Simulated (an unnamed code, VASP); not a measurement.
## SrTiO3 in VASP and in the unnamed code

The input INCAR:

```
SYSTEM = SrTiO3
PREC = Accurate
ENCUT = 520
EDIFF = 1E-6
ISMEAR = 0
SIGMA = 0.05
LREAL = .FALSE.
LASPH = .TRUE.
NELM = 60
ALGO = Normal
ISIF = 2
LWAVE = .FALSE.
LCHARG = .FALSE.
GGA = PS
NBANDS = 51
KPAR = 2
```

The input KPOINTS:

```
regular mesh
0
G
  8 8 8
  0 0 0
```

Contents of POSCAR:

```
SrTiO3
1.0
   -2.8706122627      2.8186866038      4.0213104330
    2.8186866038     -2.8706122627      4.0213104330
    2.8341160128      2.8341160128     -4.0578066829
Sr Ti O
2 2 6
Direct
    0.7500000000      0.2500000000      0.5000000000
    0.2500000000      0.7500000000      0.5000000000
    0.0000000000      0.0000000000      0.0000000000
    0.5000000000      0.5000000000      0.0000000000
    0.2500000000      0.2500000000      0.0000000000
    0.7500000000      0.7500000000      0.0000000000
    0.7252818597      0.2252818597      0.9505637194
    0.2252818597      0.2747181403      0.5000000000
    0.2747181403      0.7747181403      0.0494362806
    0.7747181403      0.7252818597      0.5000000000
```

Input for the unnamed code:

```yaml
crystal:
  lattice:
    - [-2.8706122627, 2.8186866038, 4.021310433]
    - [2.8186866038, -2.8706122627, 4.021310433]
    - [2.8341160128, 2.8341160128, -4.0578066829]
  atoms:
    - { symbol: Sr, position: [0.75, 0.25, 0.5] }
    - { symbol: Sr, position: [0.25, 0.75, 0.5] }
    - { symbol: Ti, position: [0.0, 0.0, 0.0] }
    - { symbol: Ti, position: [0.5, 0.5, 0.0] }
    - { symbol: O, position: [0.25, 0.25, 0.0] }
    - { symbol: O, position: [0.75, 0.75, 0.0] }
    - { symbol: O, position: [0.7252818597, 0.2252818597, 0.9505637194] }
    - { symbol: O, position: [0.2252818597, 0.2747181403, 0.5] }
    - { symbol: O, position: [0.2747181403, 0.7747181403, 0.0494362806] }
    - { symbol: O, position: [0.7747181403, 0.7252818597, 0.5] }
basis:
  ecutwfc: 520.0
kpoints:
  mp_grid: { grid: [8, 8, 8] }
hamiltonian:
  xc: pbesol
  pseudopotentials: { kind: paw, paw: { folder: soft_1 } }
scf:
  occupations: { method: gaussian, width: 0.05 }
output:
  forces: true
  stress: true
  eigenvalues: true
```

Change from the starting cell: equal engineering shear yz, xz and xy -0.0133, equal normal strain along x, y and z +0.0300.

Alike in both runs: task single point; functional PBEsol; k mesh 8 × 8 × 8; occupations gaussian, width 0.05 eV; no spin polarisation.

```csv
,VASP,unnamed code
version,VASP 6.6.1,unnamed code
potentials or method,"VASP PAW PBE potentials, release 64 (Sr_sv, Ti_sv, O)","scalar-relativistic, plane waves, PAW"
plane-wave cutoff (eV),520,520
valence electrons in the cell,80,80
```

|  | VASP | unnamed code | unnamed code less VASP |
| --- | --- | --- | --- |
| gap on the k mesh at the Fermi level (eV) | 1.72 | 1.75 | +0.030 |
| least direct gap on the mesh (eV) | 1.73 | 1.76 | +0.030 |
| pressure (GPa) | -13.0 | -13.5 | -0.51 |
| traceless stress, the component that is largest in VASP (GPa) | 1.32 | 1.31 | -0.005 |
| rms of the force components (eV/Å) | 0.025 | 0.023 | -0.0019 |

VASP's potentials were made for PBE, not for PBEsol, and the unnamed code warns of the same on its side. Atom by atom the forces differ by 0.002 eV/Å (rms over components).

Time and hardware:

- unnamed code: 40 s of wall time on 4 threads of an Arm Neoverse N1, started by `dft run input.yaml --threads 4 --pin off --max-ram 8192MiB --backend cpu --events-out ev --progress --plain --runs-dir out`.

Each time is that of a single run on a shared host, so it is rough. A time includes anything else that the run computed. The unnamed code was a development build.
